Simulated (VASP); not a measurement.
# LiMo (Pm-3m) in VASP: single point with r2SCAN

Aim: the single point of LiMo with r2SCAN.

Everything below comes from runs of VASP 6.6.1. Logs are shortened: lines on timing, memory, paths and dates and some standing lists are left out, and cuts for length are marked.

## Step 1: The cell of the first run

It takes space group Pm-3m (No. 221, cubic). The conventional cell has a = 3.055 Å, b = 3.055 Å, c = 3.055 Å, α = 90.00°, β = 90.00°, γ = 90.00°. Within 3.5 Å of Li (site symmetry m-3m) lie 8 Mo at 2.65 Å and 6 Li at 3.05 Å. Within 3.5 Å of Mo (site symmetry m-3m) lie 8 Li at 2.65 Å and 6 Mo at 3.05 Å.

## Step 2: Single point, r2SCAN

The input, POSCAR:

```
LiMo
1.0
    3.0549640000      0.0000000000      0.0000000000
    0.0000000000      3.0549640000      0.0000000000
    0.0000000000      0.0000000000      3.0549640000
Li Mo
1 1
Direct
    0.0000000000      0.0000000000      0.0000000000
    0.5000000000      0.5000000000      0.5000000000
```

The input, INCAR.step1:

```
SYSTEM = LiMo
PREC = Accurate ; ENCUT = 830
ISMEAR = -1 ; SIGMA = 0.0242
LREAL = .FALSE. ; LASPH = .TRUE.
NELM = 120 ; NBANDS = 16
GGA = PE ; ALGO = Normal
EDIFF = 1E-5 ; LWAVE = .TRUE.
LCHARG = .FALSE. ; GGA_COMPAT = .FALSE.
```

The input, INCAR.step2:

```
SYSTEM = LiMo
PREC = Accurate ; ENCUT = 830
EDIFF = 1E-6 ; ISMEAR = -1
SIGMA = 0.0242 ; LREAL = .FALSE.
LASPH = .TRUE. ; NELM = 120
ALGO = Normal ; ISIF = 2
LWAVE = .FALSE. ; LCHARG = .TRUE.
METAGGA = R2SCAN ; LMIXTAU = .TRUE.
LELF = .TRUE. ; LVHAR = .TRUE.
NBANDS = 16 ; ISTART = 1
GGA_COMPAT = .FALSE.
```

The input, KPOINTS:

```
regular mesh
0
G
  11 11 11
  0 0 0
```

Potentials or basis: VASP PAW PBE potentials, release 64 (Li_sv, Mo_sv).

Started as:

```
cat potpaw_PBE.64/Li_sv/POTCAR potpaw_PBE.64/Mo_sv/POTCAR > POTCAR
cp INCAR.step1 INCAR
mpirun -np 1 vasp_std > vasp.out
cp INCAR.step2 INCAR
mpirun -np 1 vasp_std > vasp.out
```

OUTCAR:

```text
SYSTEM = LiMo
   PREC = Accurate
   ENCUT = 830
   EDIFF = 1E-6
   ISMEAR = -1
   LREAL = .FALSE.
   LASPH = .TRUE.
   NELM = 120
   ISIF = 2
   METAGGA = R2SCAN
   ISTART = 1

 ion  position               nearest neighbor table
   1  0.000  0.000  0.000-   2 2.65   2 2.65   2 2.65   2 2.65   2 2.65   2 2.65   2 2.65   2 2.65

   2  0.500  0.500  0.500-   1 2.65   1 2.65   1 2.65   1 2.65   1 2.65   1 2.65   1 2.65   1 2.65

  LATTYP: Found a simple cubic cell.
 ALAT       =     3.0549640000

  Lattice vectors:

 A1 = (   3.0549640000,   0.0000000000,   0.0000000000)
 A2 = (   0.0000000000,   3.0549640000,   0.0000000000)
 A3 = (   0.0000000000,   0.0000000000,   3.0549640000)

Analysis of symmetry for initial positions (statically):
=====================================================================
 Subroutine PRICEL returns:
 Original cell was already a primitive cell.

 Routine SETGRP: Setting up the symmetry group for a
 simple cubic supercell.

 Subroutine GETGRP returns: Found 48 space group operations
 (whereof 48 operations were pure point group operations)
 out of a pool of 48 trial point group operations.

The static configuration has the point symmetry O_h .

Analysis of symmetry for dynamics (positions and initial velocities):
=====================================================================
 Subroutine PRICEL returns:
 Original cell was already a primitive cell.

 Routine SETGRP: Setting up the symmetry group for a
 simple cubic supercell.

 Subroutine GETGRP returns: Found 48 space group operations
 (whereof 48 operations were pure point group operations)
 out of a pool of 48 trial point group operations.

The dynamic configuration has the point symmetry O_h .

 Subroutine INISYM returns: Found 48 space group operations
 (whereof 48 operations are pure point group operations),
 and found     1 'primitive' translations

----------------------------------------------------------------------------------------

                                     Primitive cell

  volume of cell :      28.5114

  direct lattice vectors                    reciprocal lattice vectors
     3.054964000  0.000000000  0.000000000     0.327336100  0.000000000  0.000000000
     0.000000000  3.054964000  0.000000000     0.000000000  0.327336100  0.000000000
     0.000000000  0.000000000  3.054964000     0.000000000  0.000000000  0.327336100

  length of vectors
     3.054964000  3.054964000  3.054964000     0.327336100  0.327336100  0.327336100

  position of ions in fractional coordinates (direct lattice)
     0.000000000  0.000000000  0.000000000
     0.500000000  0.500000000  0.500000000

  ion indices of the primitive-cell ions
   primitive index   ion index
                 1           1
                 2           2

----------------------------------------------------------------------------------------

 KPOINTS: regular mesh

Automatic generation of k-mesh.
 Grid dimensions read from file:
 generate k-points for:   11   11   11

 Generating k-lattice:

  Cartesian coordinates                     Fractional coordinates (reciprocal lattice)
     0.029757827  0.000000000  0.000000000     0.090909091  0.000000000  0.000000000
     0.000000000  0.029757827  0.000000000     0.000000000  0.090909091  0.000000000
     0.000000000  0.000000000  0.029757827     0.000000000  0.000000000  0.090909091

  Length of vectors
     0.029757827  0.029757827  0.029757827

  Shift w.r.t. Gamma in fractional coordinates (k-lattice)
     0.000000000  0.000000000  0.000000000

 Subroutine IBZKPT returns following result:
 ===========================================

 Found     56 irreducible k-points:

 Following reciprocal coordinates:
            Coordinates               Weight
  0.000000  0.000000  0.000000      1.000000
  0.090909  0.000000  0.000000      6.000000
  0.181818  0.000000  0.000000      6.000000
  0.272727  0.000000  0.000000      6.000000
  0.363636  0.000000  0.000000      6.000000
  0.454545  0.000000  0.000000      6.000000
[... 16 lines left out ...]
  0.181818  0.090909  0.090909     24.000000
  0.272727  0.090909  0.090909     24.000000
 [... further k-points ...]
   k-points           NKPTS =     56   k-points in BZ     NKDIM =     56   number of bands    NBANDS=     16
   number of dos      NEDOS =    301   number of ions     NIONS =      2
   total plane-waves  NPLWV =  27000
   dimension x,y,z NGX =    30 NGY =   30 NGZ =   30
   dimension x,y,z NGXF=    60 NGYF=   60 NGZF=   60
   ions per type =               1   1
   NGX,Y,Z   is equivalent  to a cutoff of  16.33, 16.33, 16.33 a.u.
   NGXF,Y,Z  is equivalent  to a cutoff of  32.65, 32.65, 32.65 a.u.
 SYSTEM =  LiMo
   PREC   = accura    normal or accurate (medium, high low for compatibility)
   ISTART =      1    job   : 0-new  1-cont  2-samecut
   ICHARG =      0    charge: 1-file 2-atom 10-const
   ISPIN  =      1    spin polarized calculation?
   LNONCOLLINEAR =      F non collinear calculations
   LSORBIT =      F    spin-orbit coupling
   LASPH  =      T    aspherical Exc in radial PAW
   ENCUT  =  830.0 eV  61.00 Ry    7.81 a.u.   7.18  7.18  7.18*2*pi/ulx,y,z
   NELM   =    120;   NELMIN=  2; NELMDL=  0     # of ELM steps
   EDIFF  = 0.1E-05   stopping-criterion for ELM
   LREAL  =      F    real-space projection
   EDIFFG = 0.1E-04   stopping-criterion for IOM
   NSW    =      0    number of steps for IOM
   IBRION =     -1    ionic relax: 0-MD 1-quasi-New 2-CG
   NFREE  =      0    steps in history (QN), initial steepest desc. (CG)
   ISIF   =      2    stress and relaxation
   ISYM   =      2    0-nonsym 1-usesym 2-fastsym
   POTIM  = 0.5000    time-step for ionic-motion
   TEBEG  =    0.0;   TEEND  =   0.0 temperature during run
   PSTRESS=    0.0 pullay stress
   NELECT =      17.0000    total number of electrons
   NUPDOWN=      -1.0000    fix difference up-down
   EMIN   =  10.00;   EMAX   =-10.00  energy-range for DOS
   EFERMI =   0.00;   METHOD = LEGACY
   ISMEAR =    -1;   SIGMA  =   0.02  broadening in eV -4-tet -1-fermi 0-gaus
   EFERMI_NEDOS =   21; number of points for ismear=-14 and -15
   IALGO  =     38    algorithm
   IMIX   =      4    mixing-type and parameters
     AMIX     =   0.40;   BMIX     =  1.00
     AMIX_MAG =   1.60;   BMIX_MAG =  1.00
  volume/ion in A,a.u.               =      14.26        96.20
  Fermi-wavevector in a.u.,A,eV,Ry     =   1.377902  2.603857 25.832216  1.898614
  Thomas-Fermi vector in A             =   2.503013
   LORBIT       =      0    0 simple, 1 ext, 2 COOP (PROOUT), +10 PAW based schemes
   METAGGA = R2SCAN    functional components
   LHFCALC =     F    Hartree Fock is set to
   AEXX    =    0.0000 exact exchange contribution
   IVDW    =     0    specifies the selected vdW correction
   LEPSILON=     F    determine dielectric tensor
   LRPA    =     F    only Hartree local field effects (RPA)
 non-spin polarized calculation
  energy-cutoff  :      830.00
  volume of cell :       28.51
 maximum number of plane-waves:      1561
 NGX is ok and might be reduce to    30

 number of electron      16.9999999 magnetization

 Free energy of the ion-electron system (eV)
  ---------------------------------------------------
  ext. energy  EPLUGINS =         0.00000000
  ---------------------------------------------------
  free energy    TOTEN  =       -26.49693711 eV

  energy without entropy =      -26.49281130  energy(sigma->0) =      -26.49487421

 E-fermi :   7.2998     XC(G=0): -12.1494

 val. band max:        7.2859586108   @ k =   0.4545   0.2727   0.2727
 cond. band min:       7.3004703134   @ k =   0.3636   0.2727   0.2727
 fundamental gap:      0.0145117026
 Fermi energy:         7.2998494074

 k-point     1 :       0.0000    0.0000    0.0000
  band No.  band energies     occupation
      1     -55.5023      2.00000
      2     -38.8919      2.00000
      3     -28.6497      2.00000
      4     -28.6497      2.00000
      5     -28.6497      2.00000
      6       1.5463      2.00000
[... 8 lines left out ...]
     15      23.0951      0.00000
     16      23.0951      0.00000

 k-point     2 :       0.0909    0.0000    0.0000
  band No.  band energies     occupation
      1     -55.4996      2.00000
      2     -38.8916      2.00000
      3     -28.6792      2.00000
      4     -28.6471      2.00000
      5     -28.6471      2.00000
      6       1.6869      2.00000
[... 8 lines left out ...]
     15      22.4684      0.00000
     16      23.6382      0.00000

 k-point     3 :       0.1818    0.0000    0.0000
  band No.  band energies     occupation
      1     -55.4924      2.00000
      2     -38.8909      2.00000
      3     -28.7577      2.00000
      4     -28.6401      2.00000
      5     -28.6401      2.00000
      6       2.0526      2.00000
[... 8 lines left out ...]
     15      21.1968      0.00000
     16      24.6299      0.00000

 k-point     4 :       0.2727    0.0000    0.0000
  band No.  band energies     occupation
      1     -55.4828      2.00000
      2     -38.8900      2.00000
      3     -28.8593      2.00000
      4     -28.6310      2.00000
      5     -28.6310      2.00000
      6       2.4967      2.00000
[... 8 lines left out ...]
     15      19.9347      0.00000
     16      25.0397      0.00000
[... 324 lines left out ...]
 k-point    22 :       0.0909    0.0909    0.0909
  band No.  band energies     occupation
      1     -55.4942      2.00000
      2     -38.8909      2.00000
      3     -28.6745      2.00000
      4     -28.6737      2.00000
      5     -28.6737      2.00000
      6       1.9783      2.00000
[... 8 lines left out ...]
     15      23.1338      0.00000
     16      23.1338      0.00000

 k-point    23 :       0.1818    0.0909    0.0909
  band No.  band energies     occupation
      1     -55.4870      2.00000
      2     -38.8900      2.00000
      3     -28.7525      2.00000
      4     -28.6675      2.00000
      5     -28.6665      2.00000
      6       2.3619      2.00000
[... 8 lines left out ...]
     15      22.0773      0.00000
     16      24.3490      0.00000

 k-point    24 :       0.2727    0.0909    0.0909
  band No.  band energies     occupation
      1     -55.4776      2.00000
      2     -38.8887      2.00000
      3     -28.8540      2.00000
      4     -28.6586      2.00000
      5     -28.6571      2.00000
      6       2.8306      2.00000
[... 8 lines left out ...]
     15      21.1467      0.00000
     16      24.5860      0.00000

 [... further k-points ...]

------------------------ aborting loop because EDIFF is reached ----------------------------------------

  FORCE on cell =-STRESS in cart. coord.  units (eV):
  Direction    XX          YY          ZZ          XY          YZ          ZX
  --------------------------------------------------------------------------------------
  -------------------------------------------------------------------------------------
  Total       -1.3806994     -1.3806994     -1.3806994     -0.0000000     -0.0000000      0.0000000
  in kB      -77.5874418    -77.5874418    -77.5874418     -0.0000000     -0.0000000      0.0000000
  external PRESSURE =     -77.5874418 kB  Pullay stress =       0.0000000 kB

 VOLUME and BASIS-vectors are now :
 -----------------------------------------------------------------------------
  energy-cutoff  :      830.00
  volume of cell :       28.51
      direct lattice vectors                 reciprocal lattice vectors
     3.054964000  0.000000000  0.000000000     0.327336100  0.000000000  0.000000000
     0.000000000  3.054964000  0.000000000     0.000000000  0.327336100  0.000000000
     0.000000000  0.000000000  3.054964000     0.000000000  0.000000000  0.327336100

 POSITION                                       TOTAL-FORCE (eV/Angst)
 -----------------------------------------------------------------------------------
      0.00000      0.00000      0.00000         0.000000      0.000000      0.000000
      1.52748      1.52748      1.52748         0.000000      0.000000      0.000000
 -----------------------------------------------------------------------------------
    total drift:                                0.000000      0.000000      0.000000

  FREE ENERGIE OF THE ION-ELECTRON SYSTEM (eV)
  ---------------------------------------------------
  free  energy   TOTEN  =       -26.4969371123 eV

  energy  without entropy=      -26.4928113000  energy(sigma->0) =      -26.49487421
```

It took 4 min on 1 thread of Intel Xeon 8481C, shared host; peak memory 0.2 GiB.

What came out:

```yaml
Free_energy: -26.4969 eV
Pressure: -7.8 GPa
Band_gap_on_the_k_mesh: zero (an odd number of electrons rules out a gap without spin polarisation)
```

Caveat: the cell stands under tension; the PAW data sets were made with another functional, which shifts forces and pressure a little.
